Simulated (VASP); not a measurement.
Write the native input for VASP 6.6.1 that does the following.

* Task: single point
* Functional: PBE
* Potentials or basis: VASP PAW PBE potentials, release 64 (In_d, Si, S)
* Cutoff: 500 eV
* k mesh: 4 × 4 × 2
* Occupations: gaussian, width 0.15 eV
* Spin: no spin polarisation
* Dipole correction: no
* Further INCAR settings: ALGO = Normal; EDIFF = 1e-06; NBANDS = 26

The structure of In2SiS lies in POSCAR:

```
In2SiS
1.0
    3.5716299261      0.0000000000      0.0000000000
    0.0000000000      3.5716299261      0.0000000000
    0.0000000000      0.0000000000      6.6154099027
In Si S
2 1 1
Direct
    0.5000000000      0.5000000000      0.2450345227
    0.5000000000      0.5000000000      0.7549654773
    0.0000000000      0.0000000000      0.5000000000
    0.0000000000      0.0000000000      0.0000000000
```

The cell was generated, and may not be a known phase.

The input as run:

INCAR

```
SYSTEM = In2SiS
PREC     = Accurate       ! precision mode
ENCUT    = 500            ! plane-wave cutoff, eV
EDIFF    = 1E-6           ! SCF threshold, eV
ISMEAR   = 0              ! smearing method
SIGMA    = 0.15           ! smearing width, eV
LREAL    = .FALSE.        ! projectors in reciprocal space
LASPH    = .TRUE.         ! aspherical terms in the spheres
NELM     = 120            ! most SCF steps
ALGO     = Normal         ! electronic algorithm
ISIF     = 2              ! what is computed and relaxed
LWAVE    = .FALSE.        ! write WAVECAR
LCHARG   = .FALSE.        ! write CHGCAR
GGA      = PE             ! functional
NBANDS   = 26             ! bands
GGA_COMPAT= .FALSE.
```

KPOINTS

```
regular mesh
0
G
  4 4 2
  0 0 0
```

Potentials or basis: VASP PAW PBE potentials, release 64 (In_d, Si, S).

Command:

```sh
$ cat potpaw_PBE.64/In_d/POTCAR potpaw_PBE.64/Si/POTCAR potpaw_PBE.64/S/POTCAR > POTCAR
$ mpirun -np 1 vasp_std > vasp.out
```

Results of the run:

| Item | Value |
| --- | --- |
| Pressure | 0.0 GPa |
| Largest force | 0.046 eV/Å |
| Band gap on the k mesh | zero (bands 18 and 19 overlap by 3.30 eV) |

Caveat: the k points lie up to 0.47 Å⁻¹ apart, too coarse for converged energies and pressures of a metal; spin-orbit coupling is left out, which moves the levels of the heavy elements.

Run time: 21 s on 1 thread of Intel Xeon 8259CL, on a shared host, peak memory 0.19 GiB.
